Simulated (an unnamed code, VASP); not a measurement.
## MgHgO2 in VASP and in the unnamed code

```xyz
4
Lattice="3.3768 0.0000 0.0000 0.0000 3.3768 0.0000 0.0000 0.0000 4.9503" Properties=species:S:1:pos:R:3 pbc="T T T"
Mg    0.0000    0.0000    0.0000
O     0.0000    1.6884    0.9977
O     1.6884    0.0000    3.9526
Hg    1.6884    1.6884    2.4752
```

Alike in both runs: task single point; functional PBE; k mesh 6 × 6 × 4; occupations fermi-dirac, width 0.02 eV; no spin polarisation.

|  | VASP | unnamed code |
| --- | --- | --- |
| version | VASP 6.6.1 | unnamed code |
| potentials or method | VASP PAW PBE potentials, release 64 (Mg, O, Hg) | plane waves, PAW |
| plane-wave cutoff (eV) | 520 | 420 |
| valence electrons in the cell | 26 | 42 |

VASP gave:

```
pressure (GPa)                     : 7.4
rms of the force components (eV/Å) : 0.084
```

Task: Estimate the unnamed code's values.

Result: Pressure (GPa): 6.9; rms of the force components (eV/Å): 0.037.

The functional is the same, so the differences come from potentials, cutoffs and numerics. VASP's potentials hold 26 valence electrons a cell and the unnamed code's 42, so a difference there can come from the potentials and not from the codes.

Spin-orbit coupling is off throughout.

Cost of the runs:

|  | VASP | unnamed code |
| --- | --- | --- |
| wall time | not given | 2.1 s |
| run on | 1 core | 2 threads |
| processor | Intel Xeon Platinum 8259CL (Skylake/Cascade Lake) | Arm Neoverse V1 |
| launch command | `mpirun -np 1 vasp_std > vasp.out` | `dft run input.yaml --threads 2 --pin off --max-ram 2764MiB --backend cpu --events-out ev --progress --plain --runs-dir out` |

Each time is that of a single run on a shared host, so it is rough. A run may also have computed things that aren't shown. The unnamed code was a development build. These times show the scale of the cost.
